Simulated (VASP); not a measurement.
Input of a VASP 6.6.1 run:

INCAR

```
SYSTEM = SnOs
PREC = Accurate
ENCUT = 600
EDIFF = 1E-7
ISMEAR = 0
SIGMA = 0.1
LREAL = .False.
LASPH = .True.
NELM = 120
ALGO = Normal
ISIF = 3
LWAVE = .False.
LCHARG = .False.
GGA = PE
IBRION = 2
NSW = 90
EDIFFG = -0.04
GGA_COMPAT = .False.
NELMIN = 4
```

The input KPOINTS:

```
Automatic mesh
0
Gamma
  6 6 4
  0 0 0
```

File POSCAR:

```
SnOs
1.0
    3.1470447970      0.0000000000      0.0000000000
    0.0000000000      3.1470447970      0.0000000000
    0.0000000000      0.0000000000      4.1248765732
Sn Os
1 1
Direct
    0.5000000000      0.5000000000      0.5000000000
    0.0000000000      0.0000000000      0.0000000000
```

Potentials or basis: VASP PAW PBE potentials, release 64 (Sn_d, Os).

Command:

```bash
$ cat potpaw_PBE.64/Sn_d/POTCAR potpaw_PBE.64/Os/POTCAR > POTCAR
$ mpirun -np 1 vasp_std > vasp.out
```

Problem. Estimate the relaxed cell.

Solution. a = 3.267 Å, b = 3.267 Å, c = 3.235 Å, α = 90.00°, β = 90.00°, γ = 90.00°.

Problem. Predict the relaxed volume.

Solution. 17.27 Å³/atom.

Problem. What does it give for the band gap on the k mesh?

Solution. Zero (bands 11 and 12 overlap by 0.53 eV).

Final structure:
```yaml
crystal:
  lattice:
    - [3.26715, 0.00000, 0.00000]
    - [0.00000, 3.26715, 0.00000]
    - [0.00000, 0.00000, 3.23539]
  atoms:
    - { symbol: Sn, position: [0.50000, 0.50000, 0.50000] }
    - { symbol: Os, position: [0.00000, 0.00000, 0.00000] }
```

Caveat: the k points lie up to 0.49 Å⁻¹ apart in the final cell, too coarse for converged energies and pressures of a metal; the volume moved by over 15 % at a fixed basis, so the end points are rough; spin-orbit coupling is left out, which moves the levels of the heavy elements.

Timing: the PBE cell relaxation behind this (2 atoms in its input) took 6.9 min of wall time on one MPI rank of Intel Xeon 8481C. The host was shared with other jobs.
